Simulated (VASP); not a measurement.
# RbAg4 (C2/m) in VASP: single point with PBE

Aim: the single point of RbAg4 with PBE.

All numbers are computed with VASP 6.6.1; they aren't measurements. Logs are shortened: lines on timing, memory, paths and dates and some standing lists are left out, and cuts for length are marked.

## 1. The cell of the first run

The structure is monoclinic, space group C2/m (No. 12). The conventional cell has a = 8.204 Å, b = 9.046 Å, c = 3.229 Å, α = 90.00°, β = 91.33°, γ = 90.00°. Within 4.2 Å of Rb (site symmetry 2/m) lie 2 Rb at 3.23 Å and 16 Ag at 3.39 to 4.09 Å. Within 3.7 Å of Ag (site symmetry 1) lie 7 Ag at 2.84 to 3.23 Å and 2 Rb at 3.39 to 3.40 Å.

The cell was generated, and may not be a known phase.

## 2. Single point, PBE

INCAR reads:

```
PREC = Accurate
ENCUT = 500
EDIFF = 1E-6
ISMEAR = 0
SIGMA = 0.2
LREAL = False
LASPH = True
NELM = 120
ALGO = Normal
ISIF = 2
LWAVE = False
LCHARG = True
GGA = PE
LELF = True
LVHAR = True
NBANDS = 34
GGA_COMPAT = False
```

KPOINTS reads:

```
regular mesh
0
Gamma
  3 3 4
```

POSCAR reads:

```
RbAg4
1.0
    4.0919587071     -4.5229494613      0.2882608884
    4.0919587071      4.5229494613      0.2882608884
   -0.1523079712      0.0000000000      3.2253888102
Rb Ag
1 4
Direct
    0.0000000000      0.0000000000      0.5000000000
    0.5161361127      0.1987891482      0.7596556400
    0.8012108518      0.4838638873      0.2403443600
    0.4838638873      0.8012108518      0.2403443600
    0.1987891482      0.5161361127      0.7596556400
```

Potentials or basis: VASP PAW PBE potentials, release 64 (Rb_sv, Ag).

On the command line:

```
cat potpaw_PBE.64/Rb_sv/POTCAR potpaw_PBE.64/Ag/POTCAR > POTCAR
mpirun -np 1 vasp_std > vasp.out
```

OUTCAR:

```text
PREC = Accurate
   ENCUT = 500
   EDIFF = 1E-6
   ISMEAR = 0
   LREAL = False
   LASPH = True
   NELM = 120
   ISIF = 2
   GGA = PE

 ion  position               nearest neighbor table
   1  0.000  0.000  0.500-   2 3.39   5 3.39   3 3.39   4 3.39   4 3.40   5 3.40   2 3.40   3 3.40
                             3 4.01   2 4.01   4 4.01   5 4.01   3 4.09   4 4.09   2 4.09   5 4.09
   2  0.516  0.199  0.760-   3 2.84   3 2.85   4 2.85   5 2.87   4 2.96   1 3.39   1 3.40   1 4.01
                             1 4.09
   3  0.801  0.484  0.240-   2 2.84   2 2.85   5 2.85   4 2.87   5 2.96   1 3.39   1 3.40   1 4.01
                             1 4.09
   4  0.484  0.801  0.240-   5 2.84   5 2.85   2 2.85   3 2.87   2 2.96   1 3.39   1 3.40   1 4.01
                             1 4.09
   5  0.199  0.516  0.760-   4 2.84   4 2.85   3 2.85   2 2.87   3 2.96   1 3.39   1 3.40   1 4.01
                             1 4.09

  LATTYP: Found a base centered monoclinic cell.
 ALAT       =     8.2041990225
 B/A-ratio  =     1.1025937935
 C/A-ratio  =     0.3935768636
 COS(beta)  =    -0.0231409148

  Lattice vectors:

 A1 = (  -4.0919587071,   4.5229494613,  -0.2882608884)
 A2 = (  -4.0919587071,  -4.5229494613,  -0.2882608884)
 A3 = (  -0.1523079712,   0.0000000000,   3.2253888102)

Analysis of symmetry for initial positions (statically):
=====================================================================
 Subroutine PRICEL returns:
 Original cell was already a primitive cell.

 Routine SETGRP: Setting up the symmetry group for a
 base centered monoclinic supercell.

 Subroutine GETGRP returns: Found  4 space group operations
 (whereof  4 operations were pure point group operations)
 out of a pool of  4 trial point group operations.

The static configuration has the point symmetry C_2h.

Analysis of symmetry for dynamics (positions and initial velocities):
=====================================================================
 Subroutine PRICEL returns:
 Original cell was already a primitive cell.

 Routine SETGRP: Setting up the symmetry group for a
 base centered monoclinic supercell.

 Subroutine GETGRP returns: Found  4 space group operations
 (whereof  4 operations were pure point group operations)
 out of a pool of  4 trial point group operations.

The dynamic configuration has the point symmetry C_2h.

 Subroutine INISYM returns: Found  4 space group operations
 (whereof  4 operations are pure point group operations),
 and found     1 'primitive' translations

[... 92 lines left out ...]
   NSW    =      0    number of steps for IOM
   IBRION =     -1    ionic relax: 0-MD 1-quasi-New 2-CG
   NFREE  =      0    steps in history (QN), initial steepest desc. (CG)
   ISIF   =      2    stress and relaxation
   ISYM   =      2    0-nonsym 1-usesym 2-fastsym
   POTIM  = 0.5000    time-step for ionic-motion
   TEBEG  =    0.0;   TEEND  =   0.0 temperature during run
   PSTRESS=    0.0 pullay stress
   NELECT =      53.0000    total number of electrons
   NUPDOWN=      -1.0000    fix difference up-down
   EMIN   =  10.00;   EMAX   =-10.00  energy-range for DOS
   EFERMI =   0.00;   METHOD = LEGACY
   ISMEAR =     0;   SIGMA  =   0.20  broadening in eV -4-tet -1-fermi 0-gaus
   EFERMI_NEDOS =   21; number of points for ismear=-14 and -15
   IALGO  =     38    algorithm
   IMIX   =      4    mixing-type and parameters
     AMIX     =   0.40;   BMIX     =  1.00
     AMIX_MAG =   1.60;   BMIX_MAG =  1.00
  volume/ion in A,a.u.               =      23.96       161.67
  Fermi-wavevector in a.u.,A,eV,Ry     =   1.247473  2.357381 21.173220  1.556188
  Thomas-Fermi vector in A             =   2.381603
   LORBIT       =      0    0 simple, 1 ext, 2 COOP (PROOUT), +10 PAW based schemes
   GGA     = PE    functional components
   LHFCALC =     F    Hartree Fock is set to
   AEXX    =    0.0000 exact exchange contribution
   IVDW    =     0    specifies the selected vdW correction
   LEPSILON=     F    determine dielectric tensor
   LRPA    =     F    only Hartree local field effects (RPA)
 non-spin polarized calculation
 Gauss-broadening in eV      SIGMA  =   0.20
  energy-cutoff  :      500.00
  volume of cell :      119.79
 maximum number of plane-waves:      3060
 NGX is ok and might be reduce to    48

 number of electron      53.0000016 magnetization

 Free energy of the ion-electron system (eV)
  ---------------------------------------------------
  ext. energy  EPLUGINS =         0.00000000
  ---------------------------------------------------
  free energy    TOTEN  =       -10.83164519 eV

  energy without entropy =      -10.80629048  energy(sigma->0) =      -10.81896783

 E-fermi :   4.9192     XC(G=0): -10.1412

 val. band max:        4.8242998373   @ k =   0.3333   0.3333   0.5000
 cond. band min:       4.9295705355   @ k =  -0.3333   0.3333   0.0000
 fundamental gap:      0.1052706982
 Fermi energy:         4.9191961364

 k-point     1 :       0.0000    0.0000    0.0000
  band No.  band energies     occupation
      1     -23.0657      2.00000
      2      -7.2381      2.00000
      3      -7.2323      2.00000
      4      -6.3042      2.00000
      5      -1.0253      2.00000
      6      -0.4549      2.00000
[... 507 lines left out ...]
     33      10.3399      0.00000
     34      10.3632      0.00000

------------------------ aborting loop because EDIFF is reached ----------------------------------------

  FORCE on cell =-STRESS in cart. coord.  units (eV):
  Direction    XX          YY          ZZ          XY          YZ          ZX
  --------------------------------------------------------------------------------------
  -------------------------------------------------------------------------------------
  Total        0.1645580      0.2253705     -0.1432296      0.0000000      0.0000000      0.0071607
  in kB        2.2010116      3.0143953     -1.9157377      0.0000000      0.0000000      0.0957768
  external PRESSURE =       1.0998897 kB  Pullay stress =       0.0000000 kB

 VOLUME and BASIS-vectors are now :
 -----------------------------------------------------------------------------
  energy-cutoff  :      500.00
  volume of cell :      119.79
      direct lattice vectors                 reciprocal lattice vectors
     4.091958707 -4.522949461  0.288260888     0.121785744 -0.110547333  0.005750916
     4.091958707  4.522949461  0.288260888     0.121785744  0.110547333  0.005750916
    -0.152307971  0.000000000  3.225388810    -0.021768580  0.000000000  0.309012194

 POSITION                                       TOTAL-FORCE (eV/Angst)
 -----------------------------------------------------------------------------------
     -0.07615      0.00000      1.61269         0.000000      0.000000      0.000000
      2.80974     -1.43534      2.65627         0.003340     -0.017295      0.004146
      5.22187     -1.43534      1.14564        -0.003340     -0.017295     -0.004146
      5.22187      1.43534      1.14564        -0.003340      0.017295     -0.004146
      2.80974      1.43534      2.65627         0.003340      0.017295      0.004146
 -----------------------------------------------------------------------------------
    total drift:                                0.000000      0.000000      0.000000

  FREE ENERGIE OF THE ION-ELECTRON SYSTEM (eV)
  ---------------------------------------------------
  free  energy   TOTEN  =       -10.8316451934 eV

  energy  without entropy=      -10.8062904759  energy(sigma->0) =      -10.81896783
```

OSZICAR:

```text
N       E                     dE             d eps       ncg     rms          rms(c)
DAV:   1     0.333969805891E+03    0.33397E+03   -0.25470E+04   952   0.141E+03
DAV:   2     0.207901973710E+01   -0.33189E+03   -0.31788E+03  1018   0.319E+02
DAV:   3    -0.112732676979E+02   -0.13352E+02   -0.13240E+02  1260   0.609E+01
DAV:   4    -0.116388856747E+02   -0.36562E+00   -0.36507E+00  1280   0.690E+00
DAV:   5    -0.116433700901E+02   -0.44844E-02   -0.44831E-02  1176   0.709E-01    0.836E+00
DAV:   6    -0.108719748442E+02    0.77140E+00   -0.32797E+00  1072   0.121E+01    0.501E+00
DAV:   7    -0.108456200119E+02    0.26355E-01   -0.63474E-02  1070   0.127E+00    0.292E+00
DAV:   8    -0.108314032177E+02    0.14217E-01   -0.28535E-02  1076   0.733E-01    0.205E-01
DAV:   9    -0.108316016636E+02   -0.19845E-03   -0.24085E-03  1064   0.241E-01    0.857E-02
DAV:  10    -0.108316421147E+02   -0.40451E-04   -0.28460E-04  1092   0.820E-02    0.219E-02
DAV:  11    -0.108316461783E+02   -0.40635E-05   -0.13053E-05  1170   0.157E-02    0.105E-02
DAV:  12    -0.108316451565E+02    0.10218E-05   -0.45576E-06   866   0.916E-03    0.355E-03
DAV:  13    -0.108316451934E+02   -0.36911E-07   -0.59348E-07   622   0.378E-03
   1 F= -.10831645E+02 E0= -.10818968E+02  d E =-.253547E-01
```

stdout:

```text
POSCAR found type information on POSCAR RbAg
 POSCAR found :  2 types and       5 ions
 scaLAPACK will be used
 LDA part: xc-table for (Slater+PW92), standard interpolation
 POSCAR, INCAR and KPOINTS ok, starting setup
 FFT: planning ... GRIDC
 FFT: planning ... GRID_SOFT
 FFT: planning ... GRID
 WAVECAR not read
 entering main loop
```

It took 41 s on 1 thread of Intel Xeon (Emerald Rapids), shared host; peak memory 0.24 GiB.

What came out:

```
Free energy            : -10.8316 eV
Pressure               : 0.1 GPa
Largest force          : 0.018 eV/Å
Band gap on the k mesh : zero (an odd number of electrons rules out a gap without spin polarisation)
```

Forces on the atoms (eV/Å):
```
Rb   0.000  0.000  0.000
Ag   0.003 -0.017  0.004
Ag  -0.003 -0.017 -0.004
Ag  -0.003  0.017 -0.004
Ag   0.003  0.017  0.004
```

Caveat: the k points lie up to 0.49 Å⁻¹ apart, too coarse for converged energies and pressures of a metal.

The gap in the log of VASP goes by the Fermi energy; the results here count the filled bands.